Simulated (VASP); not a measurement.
# Si3Ge2 (P4/mmm) in VASP: single point with PBE

Aim: the single point of Si3Ge2 with PBE.

Everything below comes from runs of VASP 6.6.1. Logs are shortened: lines on timing, memory, paths and dates and some standing lists are left out, and cuts for length are marked.

**1. The cell of the first run**

The structure is tetragonal, space group P4/mmm (No. 123). Conventional cell: a = 4.696 Å, b = 4.696 Å, c = 4.251 Å, α = 90.00°, β = 90.00°, γ = 90.00°. Within 4.3 Å of Si (site symmetry 4/mmm) lie 10 Si at 3.17 to 4.25 Å and 12 Ge at 3.32 to 3.94 Å. Within 3.4 Å of Si (site symmetry mmm) lie 6 Ge at 2.35 to 3.17 Å and 8 Si at 3.17 to 3.32 Å. Ge (site symmetry 4/mmm) has 2 Ge at 2.13 Å within 2.8 Å. Within 2.8 Å of Ge (site symmetry 4/mmm) lie 2 Ge at 2.13 Å and 4 Si at 2.35 Å.

The cell was generated, and may not be a known phase.

**2. Single point, PBE**

INCAR reads:

```
ALGO = Normal ; EDIFF = 1E-6
ENCUT = 500 ; GGA = PE
GGA_COMPAT = F ; ISIF = 2
ISMEAR = 0 ; LASPH = T
LCHARG = F ; LREAL = F
LWAVE = F ; NBANDS = 28
NELM = 120 ; PREC = Accurate
SIGMA = 0.1
```

KPOINTS reads:

```
k-points
0
Gamma
  4 4 4
```

POSCAR reads:

```
Si3Ge2
1.0
    4.6963002300      0.0000000000      0.0000000000
    0.0000000000      4.6963002300      0.0000000000
    0.0000000000      0.0000000000      4.2511778400
Si Ge
3 2
Direct
    0.5000000000      0.5000000000      0.0000000000
    0.0000000000      0.5000000000      0.5000000000
    0.5000000000      0.0000000000      0.5000000000
    0.0000000000      0.0000000000      0.0000000000
    0.0000000000      0.0000000000      0.5000000000
```

Potentials or basis: VASP PAW PBE potentials, release 64 (Si, Ge_d).

Command:

```sh
cat potpaw_PBE.64/Si/POTCAR potpaw_PBE.64/Ge_d/POTCAR > POTCAR
mpirun -np 1 vasp_std > vasp.out
```

OUTCAR:

```text
EDIFF = 1E-6
   ENCUT = 500
   GGA = PE
   ISIF = 2
   ISMEAR = 0
   LASPH = T
   LREAL = F
   NELM = 120
   PREC = Accurate

 ion  position               nearest neighbor table
   1  0.500  0.500  0.000-
   2  0.000  0.500  0.500-   5 2.35   5 2.35
   3  0.500  0.000  0.500-   5 2.35   5 2.35
   4  0.000  0.000  0.000-   5 2.13   5 2.13
   5  0.000  0.000  0.500-   4 2.13   4 2.13   2 2.35   3 2.35   2 2.35   3 2.35

  LATTYP: Found a simple tetragonal cell.
 ALAT       =     4.6963002300
 C/A-ratio  =     0.9052184979

  Lattice vectors:

 A1 = (   4.6963002300,   0.0000000000,   0.0000000000)
 A2 = (   0.0000000000,   4.6963002300,   0.0000000000)
 A3 = (   0.0000000000,   0.0000000000,   4.2511778400)

Analysis of symmetry for initial positions (statically):
=====================================================================
 Subroutine PRICEL returns:
 Original cell was already a primitive cell.

 Routine SETGRP: Setting up the symmetry group for a
 simple tetragonal supercell.

 Subroutine GETGRP returns: Found 16 space group operations
 (whereof 16 operations were pure point group operations)
 out of a pool of 16 trial point group operations.

The static configuration has the point symmetry D_4h.

Analysis of symmetry for dynamics (positions and initial velocities):
=====================================================================
 Subroutine PRICEL returns:
 Original cell was already a primitive cell.

 Routine SETGRP: Setting up the symmetry group for a
 simple tetragonal supercell.

 Subroutine GETGRP returns: Found 16 space group operations
 (whereof 16 operations were pure point group operations)
 out of a pool of 16 trial point group operations.

The dynamic configuration has the point symmetry D_4h.

 Subroutine INISYM returns: Found 16 space group operations
 (whereof 16 operations are pure point group operations),
 and found     1 'primitive' translations

----------------------------------------------------------------------------------------

                                     Primitive cell

  volume of cell :      93.7607

  direct lattice vectors                    reciprocal lattice vectors
     4.696300230  0.000000000  0.000000000     0.212933576  0.000000000  0.000000000
     0.000000000  4.696300230  0.000000000     0.000000000  0.212933576  0.000000000
     0.000000000  0.000000000  4.251177840     0.000000000  0.000000000  0.235228927

  length of vectors
     4.696300230  4.696300230  4.251177840     0.212933576  0.212933576  0.235228927

  position of ions in fractional coordinates (direct lattice)
     0.500000000  0.500000000  0.000000000
     0.000000000  0.500000000  0.500000000
     0.500000000  0.000000000  0.500000000
     0.000000000  0.000000000  0.000000000
     0.000000000  0.000000000  0.500000000

  ion indices of the primitive-cell ions
   primitive index   ion index
                 1           1
                 2           2
                 3           3
                 4           4
                 5           5

----------------------------------------------------------------------------------------

 KPOINTS: k-points

Automatic generation of k-mesh.
 Grid dimensions read from file:
 generate k-points for:    4    4    4

 Generating k-lattice:

  Cartesian coordinates                     Fractional coordinates (reciprocal lattice)
     0.053233394  0.000000000  0.000000000     0.250000000  0.000000000  0.000000000
     0.000000000  0.053233394  0.000000000     0.000000000  0.250000000  0.000000000
     0.000000000  0.000000000  0.058807232     0.000000000  0.000000000  0.250000000

  Length of vectors
     0.053233394  0.053233394  0.058807232

  Shift w.r.t. Gamma in fractional coordinates (k-lattice)
     0.000000000  0.000000000  0.000000000

 Subroutine IBZKPT returns following result:
 ===========================================

 Found     18 irreducible k-points:

 Following reciprocal coordinates:
            Coordinates               Weight
  0.000000  0.000000  0.000000      1.000000
  0.250000  0.000000  0.000000      4.000000
  0.500000  0.000000  0.000000      2.000000
  0.250000  0.250000  0.000000      4.000000
  0.500000  0.250000  0.000000      4.000000
  0.500000  0.500000  0.000000      1.000000
[... 10 lines left out ...]
  0.500000  0.250000  0.500000      4.000000
  0.500000  0.500000  0.500000      1.000000
   k-points           NKPTS =     18   k-points in BZ     NKDIM =     18   number of bands    NBANDS=     28
   number of dos      NEDOS =    301   number of ions     NIONS =      5
   total plane-waves  NPLWV =  41472
   dimension x,y,z NGX =    36 NGY =   36 NGZ =   32
   dimension x,y,z NGXF=    72 NGYF=   72 NGZF=   64
   ions per type =               3   2
   NGX,Y,Z   is equivalent  to a cutoff of  12.74, 12.74, 12.51 a.u.
   NGXF,Y,Z  is equivalent  to a cutoff of  25.49, 25.49, 25.03 a.u.
 SYSTEM =  unknown system
   PREC   = accura    normal or accurate (medium, high low for compatibility)
   ISTART =      0    job   : 0-new  1-cont  2-samecut
   ICHARG =      2    charge: 1-file 2-atom 10-const
   ISPIN  =      1    spin polarized calculation?
   LNONCOLLINEAR =      F non collinear calculations
   LSORBIT =      F    spin-orbit coupling
   LASPH  =      T    aspherical Exc in radial PAW
   ENCUT  =  500.0 eV  36.75 Ry    6.06 a.u.   8.56  8.56  7.75*2*pi/ulx,y,z
   NELM   =    120;   NELMIN=  2; NELMDL= -5     # of ELM steps
   EDIFF  = 0.1E-05   stopping-criterion for ELM
   LREAL  =      F    real-space projection
   EDIFFG = 0.1E-04   stopping-criterion for IOM
   NSW    =      0    number of steps for IOM
   IBRION =     -1    ionic relax: 0-MD 1-quasi-New 2-CG
   NFREE  =      0    steps in history (QN), initial steepest desc. (CG)
   ISIF   =      2    stress and relaxation
   ISYM   =      2    0-nonsym 1-usesym 2-fastsym
   POTIM  = 0.5000    time-step for ionic-motion
   TEBEG  =    0.0;   TEEND  =   0.0 temperature during run
   PSTRESS=    0.0 pullay stress
   NELECT =      40.0000    total number of electrons
   NUPDOWN=      -1.0000    fix difference up-down
   EMIN   =  10.00;   EMAX   =-10.00  energy-range for DOS
   EFERMI =   0.00;   METHOD = LEGACY
   ISMEAR =     0;   SIGMA  =   0.10  broadening in eV -4-tet -1-fermi 0-gaus
   EFERMI_NEDOS =   21; number of points for ismear=-14 and -15
   IALGO  =     38    algorithm
   IMIX   =      4    mixing-type and parameters
     AMIX     =   0.40;   BMIX     =  1.00
     AMIX_MAG =   1.60;   BMIX_MAG =  1.00
  volume/ion in A,a.u.               =      18.75       126.55
  Fermi-wavevector in a.u.,A,eV,Ry     =   1.232408  2.328913 20.664929  1.518829
  Thomas-Fermi vector in A             =   2.367179
   LORBIT       =      0    0 simple, 1 ext, 2 COOP (PROOUT), +10 PAW based schemes
   GGA     = PE    functional components
   LHFCALC =     F    Hartree Fock is set to
   AEXX    =    0.0000 exact exchange contribution
   IVDW    =     0    specifies the selected vdW correction
   LEPSILON=     F    determine dielectric tensor
   LRPA    =     F    only Hartree local field effects (RPA)
 non-spin polarized calculation
 Gauss-broadening in eV      SIGMA  =   0.10
  energy-cutoff  :      500.00
  volume of cell :       93.76
 maximum number of plane-waves:      2423
 NGX is ok and might be reduce to    36

 number of electron      40.0000038 magnetization

 Free energy of the ion-electron system (eV)
  ---------------------------------------------------
  ext. energy  EPLUGINS =         0.00000000
  ---------------------------------------------------
  free energy    TOTEN  =       -18.30094429 eV

  energy without entropy =      -18.26637439  energy(sigma->0) =      -18.28365934

 E-fermi :   6.7366     XC(G=0): -10.4653

 val. band max:        6.7304866093   @ k =   0.2500   0.2500   0.2500
 cond. band min:       6.7590859957   @ k =   0.5000   0.2500   0.2500
 fundamental gap:      0.0285993864
 Fermi energy:         6.7366163391

 k-point     1 :       0.0000    0.0000    0.0000
  band No.  band energies     occupation
      1     -19.0678      2.00000
      2     -18.5770      2.00000
      3     -18.5770      2.00000
      4     -18.3791      2.00000
      5     -18.3741      2.00000
      6     -18.1625      2.00000
[... 20 lines left out ...]
     27      11.2388      0.00000
     28      11.2388      0.00000

 k-point     2 :       0.2500    0.0000    0.0000
  band No.  band energies     occupation
      1     -19.0677      2.00000
      2     -18.5772      2.00000
      3     -18.5769      2.00000
      4     -18.3786      2.00000
      5     -18.3742      2.00000
      6     -18.1611      2.00000
[... 20 lines left out ...]
     27      11.5979      0.00000
     28      11.6438      0.00000

 k-point     3 :       0.5000    0.0000    0.0000
  band No.  band energies     occupation
      1     -19.0676      2.00000
      2     -18.5775      2.00000
      3     -18.5769      2.00000
      4     -18.3780      2.00000
      5     -18.3744      2.00000
      6     -18.1596      2.00000
[... 20 lines left out ...]
     27      11.2497      0.00000
     28      11.7309      0.00000

 k-point     4 :       0.2500    0.2500    0.0000
  band No.  band energies     occupation
      1     -19.0676      2.00000
      2     -18.5772      2.00000
      3     -18.5772      2.00000
      4     -18.3780      2.00000
      5     -18.3744      2.00000
      6     -18.1596      2.00000
[... 392 lines left out ...]
     27      12.5170      0.00000
     28      12.9587      0.00000

 k-point    17 :       0.5000    0.2500    0.5000
  band No.  band energies     occupation
      1     -18.5111      2.00000
      2     -18.3938      2.00000
      3     -18.3935      2.00000
      4     -18.3693      2.00000
      5     -18.3690      2.00000
      6     -18.3230      2.00000
[... 20 lines left out ...]
     27      12.6037      0.00000
     28      12.6563      0.00000

 k-point    18 :       0.5000    0.5000    0.5000
  band No.  band energies     occupation
      1     -18.5110      2.00000
      2     -18.3938      2.00000
      3     -18.3938      2.00000
      4     -18.3691      2.00000
      5     -18.3690      2.00000
      6     -18.3225      2.00000
[... 20 lines left out ...]
     27      12.1568      0.00000
     28      12.1568      0.00000

------------------------ aborting loop because EDIFF is reached ----------------------------------------

  FORCE on cell =-STRESS in cart. coord.  units (eV):
  Direction    XX          YY          ZZ          XY          YZ          ZX
  --------------------------------------------------------------------------------------
  -------------------------------------------------------------------------------------
  Total        2.5420495      2.5420495     21.9586413      0.0000000     -0.0000000      0.0000000
  in kB       43.4383791     43.4383791    375.2278526      0.0000000     -0.0000000      0.0000000
  external PRESSURE =     154.0348702 kB  Pullay stress =       0.0000000 kB

 VOLUME and BASIS-vectors are now :
 -----------------------------------------------------------------------------
  energy-cutoff  :      500.00
  volume of cell :       93.76
      direct lattice vectors                 reciprocal lattice vectors
     4.696300230  0.000000000  0.000000000     0.212933576  0.000000000  0.000000000
     0.000000000  4.696300230  0.000000000     0.000000000  0.212933576  0.000000000
     0.000000000  0.000000000  4.251177840     0.000000000  0.000000000  0.235228927

 POSITION                                       TOTAL-FORCE (eV/Angst)
 -----------------------------------------------------------------------------------
      2.34815      2.34815      0.00000         0.000000      0.000000      0.000000
      0.00000      2.34815      2.12559         0.000000      0.000000      0.000000
      2.34815      0.00000      2.12559         0.000000      0.000000      0.000000
      0.00000      0.00000      0.00000         0.000000      0.000000      0.000000
      0.00000      0.00000      2.12559         0.000000      0.000000      0.000000
 -----------------------------------------------------------------------------------
    total drift:                                0.000000     -0.000000      0.000000

  FREE ENERGIE OF THE ION-ELECTRON SYSTEM (eV)
  ---------------------------------------------------
  free  energy   TOTEN  =       -18.3009442927 eV

  energy  without entropy=      -18.2663743901  energy(sigma->0) =      -18.28365934
```

Run time: 30 s. Hardware: 1 thread of Intel Xeon 8481C, shared host; peak memory 0.21 GiB.

What came out:

```yaml
Free_energy: -18.3009 eV
Pressure: 15.4 GPa
Band_gap_on_the_k_mesh: zero (bands 20 and 21 overlap by 3.77 eV)
```

Caveat: the k points lie up to 0.37 Å⁻¹ apart, too coarse for converged energies and pressures of a metal.

The gap in the log of VASP goes by the Fermi energy; the results here count the filled bands.